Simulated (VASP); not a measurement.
# Ga7PdN8 (P3m1) in VASP: single point with PBEsol+U

Aim: the single point of Ga7PdN8 with PBEsol+U.

All numbers are computed with VASP 6.6.1; they aren't measurements. Logs are shortened: lines on timing, memory, paths and dates and some standing lists are left out, and cuts for length are marked.

## 1. The cell of the first run

The structure is trigonal, space group P3m1 (No. 156). The conventional cell has a = 6.380 Å, b = 6.380 Å, c = 5.189 Å, α = 90.00°, β = 90.00°, γ = 120.00°. Within 2.8 Å of Pd (site symmetry 3m) lie 4 N at 2.08 to 2.11 Å. Within 2.5 Å of Ga (site symmetry m) lie 4 N at 1.92 to 1.94 Å. Ga (site symmetry m) has 4 N at 1.93 to 1.94 Å within 2.6 Å. Within 2.6 Å of Ga (site symmetry 3m) lie 4 N at 1.94 to 1.95 Å. N (site symmetry 3m) has 3 Ga at 1.93 Å and 1 Pd at 2.11 Å within 2.6 Å. Within 2.6 Å of N (site symmetry m) lie 4 Ga at 1.93 to 1.94 Å. N (site symmetry m) has 3 Ga at 1.92 to 1.93 Å and 1 Pd at 2.08 Å within 2.5 Å. Within 2.6 Å of N (site symmetry 3m) lie 4 Ga at 1.94 to 1.95 Å.

## 2. Single point, PBEsol+U, collinear spin

INCAR

```
PREC = Accurate ; ENCUT = 700
EDIFF = 1E-6 ; ISMEAR = 0
SIGMA = 0.05 ; LREAL = Auto
LASPH = T ; NELM = 200
ALGO = Normal ; ISIF = 2
LWAVE = F ; LCHARG = T
ISPIN = 2 ; MAGMOM = 3 0 0 0 0 0 0 0 0 0 0 0 0 0 0 0
LORBIT = 11 ; LMAXMIX = 4
LDAU = T ; LDAUTYPE = 2
LDAUL = 2 -1 -1 ; LDAUU = 2 0 0
LDAUJ = 0 0 0 ; LDAUPRINT = 1
GGA = PS ; LELF = T
LVHAR = T ; NBANDS = 92
GGA_COMPAT = F
```

KPOINTS

```
Automatic mesh
0
Gamma
  3 3 3
```

POSCAR

```
Ga7PdN8
1.0
    6.3800000138      0.0000000000      0.0000000000
   -3.1900000069      5.5252420881      0.0000000000
    0.0000000000      0.0000000000      5.1890000000
Pd Ga N
1 7 8
Direct
    0.3333333333      0.1666666667     -0.0029338633
    0.3367868153      0.6683934076      0.0013916944
    0.8316065924      0.1632131847      0.0013916944
    0.8316065924      0.6683934076      0.0013916944
    0.1645381660      0.3354618340      0.4974567470
    0.1645381660      0.8290763319      0.4974567470
    0.6709236681      0.3354618340      0.4974567470
    0.6666666667      0.8333333333      0.4986304684
    0.3333333333      0.1666666667      0.4037776122
    0.3349280613      0.6674640307      0.3738691721
    0.8325359693      0.1650719387      0.3738691721
    0.8325359693      0.6674640307      0.3738691721
    0.1551430545      0.3448569455      0.8695298536
    0.1551430545      0.8102861089      0.8695298536
    0.6897138911      0.3448569455      0.8695298536
    0.6666666667      0.8333333333      0.8737833818
```

Potentials or basis: VASP PAW PBE potentials, release 64 (Pd_sv_GW, Ga_d, N).

Run with:

```bash
> cat potpaw_PBE.64/Pd_sv_GW/POTCAR potpaw_PBE.64/Ga_d/POTCAR potpaw_PBE.64/N/POTCAR > POTCAR
> mpirun -np 1 vasp_std > vasp.out
```

OUTCAR:

```text
PREC = Accurate
   ENCUT = 700
   EDIFF = 1E-6
   ISMEAR = 0
   LREAL = Auto
   LASPH = T
   NELM = 200
   ISIF = 2
   ISPIN = 2
   LORBIT = 11
   GGA = PS

 ion  position               nearest neighbor table
   1  0.333  0.167  0.997-  13 2.08  15 2.08  14 2.08   9 2.11
   2  0.337  0.668  0.001-  14 1.92  13 1.92  10 1.93  16 1.94
   3  0.832  0.163  0.001-  15 1.92  13 1.92  11 1.93  16 1.94
   4  0.832  0.668  0.001-  14 1.92  15 1.92  12 1.93  16 1.94
   5  0.165  0.335  0.497-   9 1.93  13 1.93  11 1.94  10 1.94
   6  0.165  0.829  0.497-   9 1.93  14 1.93  10 1.94  12 1.94
[... 8 lines left out ...]
  15  0.690  0.345  0.870-   3 1.92   4 1.92   7 1.93   1 2.08
  16  0.667  0.833  0.874-   4 1.94   2 1.94   3 1.94   8 1.95

  LATTYP: Found a hexagonal cell.
 ALAT       =     6.3800000138
 C/A-ratio  =     0.8133228823

  Lattice vectors:

 A1 = (   6.3800000138,   0.0000000000,   0.0000000000)
 A2 = (  -3.1900000069,   5.5252420881,   0.0000000000)
 A3 = (   0.0000000000,   0.0000000000,   5.1890000000)

Analysis of symmetry for initial positions (statically):
=====================================================================
 Subroutine PRICEL returns:
 Original cell was already a primitive cell.

 Routine SETGRP: Setting up the symmetry group for a
 hexagonal supercell.

 Subroutine GETGRP returns: Found  6 space group operations
 (whereof  2 operations were pure point group operations)
 out of a pool of 24 trial point group operations.

The static configuration has the point symmetry C_1h.
 The point group associated with its full space group is C_3v.

Analysis of symmetry for dynamics (positions and initial velocities):
=====================================================================
 Subroutine PRICEL returns:
 Original cell was already a primitive cell.

 Routine SETGRP: Setting up the symmetry group for a
 hexagonal supercell.

 Subroutine GETGRP returns: Found  6 space group operations
 (whereof  2 operations were pure point group operations)
 out of a pool of 24 trial point group operations.

The dynamic configuration has the point symmetry C_1h.
 The point group associated with its full space group is C_3v.

Analysis of structural, dynamic, and magnetic symmetry:
=====================================================================
 Subroutine PRICEL returns:
 Original cell was already a primitive cell.

 Routine SETGRP: Setting up the symmetry group for a
 hexagonal supercell.

 Subroutine GETGRP returns: Found  6 space group operations
 (whereof  2 operations were pure point group operations)
 out of a pool of 24 trial point group operations.

The overall configuration has the point symmetry C_1h.
 The point group associated with its full space group is C_3v.

 Subroutine INISYM returns: Found  6 space group operations
 (whereof  2 operations are pure point group operations),
 and found     1 'primitive' translations

----------------------------------------------------------------------------------------

                                     Primitive cell

  volume of cell :     182.9177

  direct lattice vectors                    reciprocal lattice vectors
     6.380000014  0.000000000  0.000000000     0.156739812  0.090493772  0.000000000
    -3.190000007  5.525242088  0.000000000     0.000000000  0.180987545  0.000000000
     0.000000000  0.000000000  5.189000000     0.000000000  0.000000000  0.192715359

  length of vectors
     6.380000014  6.380000014  5.189000000     0.180987545  0.180987545  0.192715359

  position of ions in fractional coordinates (direct lattice)
     0.333333333  0.166666667  0.997066137
     0.336786815  0.668393408  0.001391694
     0.831606592  0.163213185  0.001391694
     0.831606592  0.668393408  0.001391694
     0.164538166  0.335461834  0.497456747
     0.164538166  0.829076332  0.497456747
[... 117 lines left out ...]
   LRPA    =     F    only Hartree local field effects (RPA)
 spin polarized calculation
 Gauss-broadening in eV      SIGMA  =   0.05
  energy-cutoff  :      700.00
  volume of cell :      182.92
 maximum number of plane-waves:      7720
 NGX is ok and might be reduce to    56

atom =   1  type =  1  l = 2

 onsite density matrix

spin component  1

  0.7436  0.0000  0.0000  0.0726 -0.0000
  0.0000  0.7976  0.0000  0.0000  0.0726
  0.0000  0.0000  0.8380 -0.0000  0.0000
  0.0726  0.0000 -0.0000  0.7976 -0.0000
 -0.0000  0.0726  0.0000 -0.0000  0.7436

spin component  2

  0.7313  0.0000  0.0000  0.0772  0.0000
  0.0000  0.7933  0.0000  0.0000  0.0772
  0.0000  0.0000  0.4474 -0.0000  0.0000
  0.0772  0.0000 -0.0000  0.7933 -0.0000
  0.0000  0.0772  0.0000 -0.0000  0.7313

 occupancies and eigenvectors

  o =  0.4474  v =  0.0000  0.0000  0.0000  0.0000  0.0000 -0.0000  0.0000  1.0000  0.0000 -0.0000      0.0000  0.0000  0.0000  0.0000  0.0000  0.0000  0.0000  0.0000  0.0000  0.0000
  o =  0.6791  v =  0.0000  0.0000  0.0000  0.0000  0.0000 -0.8285  0.0001 -0.0000  0.5600 -0.0001      0.0000  0.0000  0.0000  0.0000  0.0000  0.0000  0.0000  0.0000  0.0000  0.0000
  o =  0.6791  v =  0.0000  0.0000  0.0000  0.0000  0.0000 -0.0001 -0.5600  0.0000  0.0001  0.8285      0.0000  0.0000  0.0000  0.0000  0.0000  0.0000  0.0000  0.0000  0.0000  0.0000
  o =  0.6932  v = -0.8212  0.0000  0.0000  0.5706 -0.0000  0.0000  0.0000  0.0000  0.0000  0.0000      0.0000  0.0000  0.0000  0.0000  0.0000  0.0000  0.0000  0.0000  0.0000  0.0000
  o =  0.6932  v =  0.0000 -0.5706 -0.0000  0.0000  0.8212  0.0000  0.0000  0.0000  0.0000  0.0000      0.0000  0.0000  0.0000  0.0000  0.0000  0.0000  0.0000  0.0000  0.0000  0.0000
  o =  0.8380  v =  0.0000  0.0000 -1.0000  0.0000  0.0000  0.0000  0.0000  0.0000  0.0000  0.0000      0.0000  0.0000  0.0000  0.0000  0.0000  0.0000  0.0000  0.0000  0.0000  0.0000
  o =  0.8455  v =  0.0000  0.0000  0.0000  0.0000  0.0000 -0.5600 -0.0001 -0.0000 -0.8285 -0.0000      0.0000  0.0000  0.0000  0.0000  0.0000  0.0000  0.0000  0.0000  0.0000  0.0000
  o =  0.8455  v =  0.0000  0.0000  0.0000  0.0000  0.0000  0.0000 -0.8285 -0.0000  0.0001 -0.5600      0.0000  0.0000  0.0000  0.0000  0.0000  0.0000  0.0000  0.0000  0.0000  0.0000
  o =  0.8480  v = -0.5706  0.0000 -0.0000 -0.8212  0.0000  0.0000  0.0000  0.0000  0.0000  0.0000      0.0000  0.0000  0.0000  0.0000  0.0000  0.0000  0.0000  0.0000  0.0000  0.0000
  o =  0.8480  v =  0.0000 -0.8212 -0.0000  0.0000 -0.5706  0.0000  0.0000  0.0000  0.0000  0.0000      0.0000  0.0000  0.0000  0.0000  0.0000  0.0000  0.0000  0.0000  0.0000  0.0000

 number of electron     149.0000010 magnetization       0.9295502

 Free energy of the ion-electron system (eV)
  ---------------------------------------------------
  ext. energy  EPLUGINS =         0.00000000
  ---------------------------------------------------
  free energy    TOTEN  =       -99.45384333 eV

  energy without entropy =      -99.44940543  energy(sigma->0) =      -99.45162438

 E-fermi :   6.1547     XC(G=0): -12.0226

 val. band max:        6.1167435069   @ k =   0.3333   0.3333   0.3333
 cond. band min:       6.2489764152   @ k =   0.3333   0.3333   0.0000
 fundamental gap:      0.1322329083
 Fermi energy:         6.1547242385

 spin component 1

 k-point     1 :       0.0000    0.0000    0.0000
  band No.  band energies     occupation
      1     -78.4563      1.00000
      2     -44.3835      1.00000
      3     -44.1579      1.00000
      4     -44.1579      1.00000
      5     -10.6933      1.00000
      6      -9.7682      1.00000
[... 612 lines left out ...]
     85      12.4867      0.00000
     86      12.6607      0.00000
 Fermi energy:         6.1547242385

 spin component 2

 k-point     1 :       0.0000    0.0000    0.0000
  band No.  band energies     occupation
      1     -78.0914      1.00000
      2     -43.8958      1.00000
      3     -43.8958      1.00000
      4     -43.7966      1.00000
      5     -10.6538      1.00000
      6      -9.7462      1.00000
[... 612 lines left out ...]
     85      12.5376      0.00000
     86      12.6820      0.00000
 [bands above 86 left out]

------------------------ aborting loop because EDIFF is reached ----------------------------------------

  FORCE on cell =-STRESS in cart. coord.  units (eV):
  Direction    XX          YY          ZZ          XY          YZ          ZX
  --------------------------------------------------------------------------------------
  -------------------------------------------------------------------------------------
  Total        3.1366668      3.1366668      4.7151914      0.0000000      0.0000000      0.0000000
  in kB       27.4740898     27.4740898     41.3003991      0.0000000      0.0000000      0.0000000
  external PRESSURE =      32.0828596 kB  Pullay stress =       0.0000000 kB

 VOLUME and BASIS-vectors are now :
 -----------------------------------------------------------------------------
  energy-cutoff  :      700.00
  volume of cell :      182.92
      direct lattice vectors                 reciprocal lattice vectors
     6.380000014  0.000000000  0.000000000     0.156739812  0.090493772  0.000000000
    -3.190000007  5.525242088  0.000000000     0.000000000  0.180987545  0.000000000
     0.000000000  0.000000000  5.189000000     0.000000000  0.000000000  0.192715359

 POSITION                                       TOTAL-FORCE (eV/Angst)
 -----------------------------------------------------------------------------------
      1.59500      0.92087      5.17378         0.000000      0.000000     -0.036165
      0.01652      3.69304      0.00722        -0.016009     -0.009243     -0.001032
      4.78500      0.90179      0.00722         0.000000      0.018485     -0.001032
      3.17348      3.69304      0.00722         0.016009     -0.009243     -0.001032
     -0.02037      1.85351      2.58130        -0.016431      0.009486     -0.003414
     -1.59500      4.58085      2.58130         0.000000     -0.018972     -0.003414
[... 8 lines left out ...]
      3.30028      1.90542      4.51199        -0.113539     -0.065552      0.040303
      1.59500      4.60437      4.53406         0.000000     -0.000000     -0.000250
 -----------------------------------------------------------------------------------
    total drift:                               -0.000002     -0.000001     -0.003350

  FREE ENERGIE OF THE ION-ELECTRON SYSTEM (eV)
  ---------------------------------------------------
  free  energy   TOTEN  =       -99.4538433264 eV

  energy  without entropy=      -99.4494054261  energy(sigma->0) =      -99.45162438

 total charge

# of ion       s       p       d       f       tot
--------------------------------------------------
    1        2.163   6.129   7.364   0.021  15.677
    2        0.795   0.939  10.199   0.000  11.934
    3        0.795   0.939  10.199   0.000  11.934
    4        0.795   0.939  10.199   0.000  11.934
    5        0.793   0.921  10.191   0.000  11.904
    6        0.793   0.921  10.191   0.000  11.904
[... 8 lines left out ...]
   15        1.236   2.428   0.000   0.000   3.664
   16        1.213   2.490   0.000   0.000   3.703
--------------------------------------------------
tot         17.504  32.303  78.719   0.021 128.548

 magnetization (x)

# of ion       s       p       d       f       tot
--------------------------------------------------
    1        0.000   0.017   0.423   0.001   0.441
    2       -0.000   0.000   0.001   0.000   0.001
    3       -0.000   0.000   0.001   0.000   0.001
    4       -0.000   0.000   0.001   0.000   0.001
    5       -0.000   0.001   0.005   0.000   0.006
    6       -0.000   0.001   0.005   0.000   0.006
[... 8 lines left out ...]
   15        0.003   0.035   0.000   0.000   0.038
   16        0.000   0.003   0.000   0.000   0.003
--------------------------------------------------
tot          0.019   0.301   0.444   0.001   0.764
```

It took 13 min on 1 thread of Intel Xeon Platinum 8559C (Emerald Rapids), shared host; peak memory 0.64 GiB.

Results:

```yaml
Free_energy: -99.4538 eV
Pressure: 3.2 GPa
Largest_force: 0.137 eV/Å
Net_moment: 0.93 μB per cell
Site_moments: Pd +0.44; Ga +0.00, +0.01 (each value once); N +0.16, +0.01, +0.04, +0.00 (each value once) μB
Valence_electrons_inside_the_program's_atomic_spheres: Pd 15.68; Ga 11.93, 11.90, 11.89 (each value once); N 3.66, 3.71, 3.70 (each value once)
```

Forces on the atoms (eV/Å):
```
Pd   0.000  0.000 -0.036
Ga  -0.016 -0.009 -0.001
Ga   0.000  0.018 -0.001
Ga   0.016 -0.009 -0.001
Ga  -0.016  0.009 -0.003
Ga   0.000 -0.019 -0.003
Ga   0.016  0.009 -0.003
Ga   0.000  0.000 -0.017
N    0.000  0.000 -0.080
N    0.011  0.006  0.008
N    0.000 -0.012  0.008
N   -0.011  0.006  0.008
N    0.114 -0.066  0.040
N    0.000  0.131  0.040
N   -0.114 -0.066  0.040
N    0.000  0.000  0.000
```

Stress tensor (GPa, compression positive):
```
2.75 0.00 0.00
0.00 2.75 0.00
0.00 0.00 4.13
```

Eigenvalues of the final occupation matrices:
| site | spin | trace | eigenvalues |
| --- | --- | --- | --- |
| site 1 d | 1 | 3.92 | 0.69 0.69 0.84 0.85 0.85 |
| site 1 d | 2 | 3.50 | 0.45 0.68 0.68 0.85 0.85 |

Caveat: the k points lie up to 0.40 Å⁻¹ apart; a moment this small can come from the mesh or the smearing; the PAW data sets were made with another functional, which shifts forces and pressure a little.
